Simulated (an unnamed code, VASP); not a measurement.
## CuGe2 in VASP and in the unnamed code

```
Ge Cu
1.0
     2.86820    0.00000    0.00000
     0.00000    2.86820    0.00000
     0.00000    0.00000    5.91782
Ge Cu
2 1
Direct
  0.50000 0.50000 0.29500
  0.50000 0.50000 0.70500
  0.00000 0.00000 0.00000
```

Alike in both runs: task single point; functional r2SCAN; k mesh 9 × 9 × 5; occupations tetrahedron; no spin polarisation.

|  | VASP | unnamed code |
| --- | --- | --- |
| version | VASP 6.6.1 | unnamed code |
| potentials or method | VASP PAW PBE potentials, release 64 (Ge_d, Cu) | PAW plane waves |
| plane-wave cutoff (eV) | 520 | 500 |
| valence electrons in the cell | 39 | 47 |

|  | VASP | unnamed code | unnamed code less VASP |
| --- | --- | --- | --- |
| pressure (GPa) | 1.0 | 1.0 | +0.04 |
| traceless stress, the component that is largest in VASP (GPa) | 3.88 | 3.98 | +0.105 |
| rms of the force components (eV/Å) | 0.495 | 0.498 | +0.0036 |

VASP's potentials were made for PBE, not for r2SCAN. Atom by atom the forces differ by 0.004 eV/Å (rms over components). The functional is the same, so the differences come from potentials, cutoffs and numerics. VASP's potentials hold 39 valence electrons a cell and the unnamed code's 47, so a difference there can come from the potentials and not from the codes. The unnamed code's warnings: band table not solved further, product built on unsolved table, tetrahedron derivatives may miss energy slope.
